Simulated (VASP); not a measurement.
Al17O24 (a cell with a defect), 41 atoms in the cell. The cell holds a defect, 41 atoms: a = 5.181 Å, b = 10.361 Å, c = 10.361 Å, α = 55.29°, β = 55.29°, γ = 55.29°. 

- Program: VASP 6.6.1
- Task: single point
- Functional: PBE
- Potentials or basis: VASP PAW PBE potentials, release 64 (Al, O)
- Cutoff: 520 eV
- k mesh: 1 × 1 × 1
- Occupations: fermi-dirac, width 0.01 eV
- Spin: no spin polarisation
- Dipole correction: no
- Charge: 1
- Further INCAR settings: LREAL = Auto; ALGO = Normal; EDIFF = 1e-06; NBANDS = 124; NELECT = 194.0

Potentials or basis: VASP PAW PBE potentials, release 64 (Al, O).

Launch:

```bash
$ cat potpaw_PBE.64/Al/POTCAR potpaw_PBE.64/O/POTCAR > POTCAR
$ mpirun -np 1 vasp_gam > vasp.out
```

Hardware: 1 thread of Intel(R) Xeon(R) Processor (Emerald Rapids), on a shared host.

Problem. Estimate the wall time of this run.

Solution. Run time: 2.8 min on 1 thread of Intel(R) Xeon(R) Processor (Emerald Rapids) (shared host), peak memory 0.51 GiB. Counts: scf iterations 16, k points 1.
